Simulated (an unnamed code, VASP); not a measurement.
**Te2Mo in VASP and in the unnamed code**

File POSCAR:

```
Te2Mo
1.0
    3.4358672111      0.0000000000      0.0000000000
   -1.7179336055      2.9755482888      0.0000000000
    0.0000000000      0.0000000000     13.7513718072
Mo Te
2 4
Direct
    0.3333333333      0.6666666667      0.2500000000
    0.6666666667      0.3333333333      0.7500000000
    0.6666666667      0.3333333333      0.3825831364
    0.6666666667      0.3333333333      0.1174168636
    0.3333333333      0.6666666667      0.8825831364
    0.3333333333      0.6666666667      0.6174168636
```

The input INCAR.step1:

```
SYSTEM = Te2Mo
PREC = Accurate ; ENCUT = 520
ISMEAR = 0 ; SIGMA = 0.01
LREAL = .FALSE. ; LASPH = .TRUE.
NELM = 80 ; NBANDS = 35
GGA = PE ; ALGO = Normal
EDIFF = 1E-4 ; LWAVE = .TRUE.
LCHARG = .FALSE.
```

File INCAR.step2:

```
SYSTEM = Te2Mo
PREC = Accurate ; ENCUT = 520
EDIFF = 1E-6 ; ISMEAR = 0
SIGMA = 0.01 ; LREAL = .FALSE.
LASPH = .TRUE. ; NELM = 80
ALGO = Normal ; ISIF = 2
LWAVE = .FALSE. ; LCHARG = .FALSE.
METAGGA = R2SCAN ; LMIXTAU = .TRUE.
NBANDS = 35 ; ISTART = 1
```

KPOINTS

```
regular mesh
0
G
  12 12 2
  0 0 0
```

Input for the unnamed code:

```yaml
crystal:
  lattice:
    - [3.4358672111, 0.0, 0.0]
    - [-1.7179336055, 2.9755482888, 0.0]
    - [0.0, 0.0, 13.7513718072]
  atoms:
    - { symbol: Mo, position: [0.3333333333, 0.6666666667, 0.25] }
    - { symbol: Mo, position: [0.6666666667, 0.3333333333, 0.75] }
    - { symbol: Te, position: [0.6666666667, 0.3333333333, 0.3825831364] }
    - { symbol: Te, position: [0.6666666667, 0.3333333333, 0.1174168636] }
    - { symbol: Te, position: [0.3333333333, 0.6666666667, 0.8825831364] }
    - { symbol: Te, position: [0.3333333333, 0.6666666667, 0.6174168636] }
kpoints:
  mp_grid: { grid: [12, 12, 2] }
  band_path:
    path:
      - [0.0, 0.0, 0.0]
      - [0.5, 0.0, 0.0]
      - [0.3333333333, 0.3333333333, 0.0]
      - [0.0, 0.0, 0.5]
      - [0.5, 0.0, 0.5]
      - [0.3333333333, 0.3333333333, 0.5]
      - [-0.067708, 0.135417, 0.0]
      - [0.195312, 0.197917, 0.0]
    npoints: 1
hamiltonian:
  xc: r2scan
scf:
  occupations: { method: fixed }
  n_extra_bands: 5
output:
  forces: true
  stress: true
  eigenvalues: true
```

Change from the starting cell: hydrostatic strain -3.0%.

Alike in both runs: task single point; functional r2SCAN; k mesh 12 × 12 × 2; no spin polarisation.

```csv
,VASP,unnamed code
version,VASP 6.6.1,unnamed code
potentials or method,"VASP PAW PBE potentials, release 64 (Mo_sv, Te)","plane waves, PAW"
plane-wave cutoff (eV),520,500
occupations,"gaussian, width 0.01 eV",fixed
valence electrons in the cell,52,92
```

|  | VASP | unnamed code | unnamed code less VASP |
| --- | --- | --- | --- |
| gap on the k mesh at the Fermi level (eV) | 0.81 | 0.81 | -0.005 |
| pressure (GPa) | 6.7 | 6.5 | -0.14 |
| traceless stress, the component that is largest in VASP (GPa) | -2.05 | -2.12 | -0.072 |
| rms of the force components (eV/Å) | 0.001 | 0.016 | +0.0142 |

VASP's potentials were made for PBE, not for r2SCAN. Atom by atom the forces differ by 0.014 eV/Å (rms over components). VASP's potentials hold 52 valence electrons a cell and the unnamed code's 92, so a difference there can come from the potentials and not from the codes.

Neither program's run includes spin-orbit coupling.

Cost of the runs:

- unnamed code: 12 s of wall time on 2 threads of an AMD EPYC 7R13 (Zen 3), started by `dft run input.yaml --threads 2 --pin off --max-ram 29491MiB --backend cpu --events-out ev --progress --plain --runs-dir out`.

Each time is that of a single run on a shared host, so it is rough. A time includes anything else that the run computed. The unnamed code was a development build.
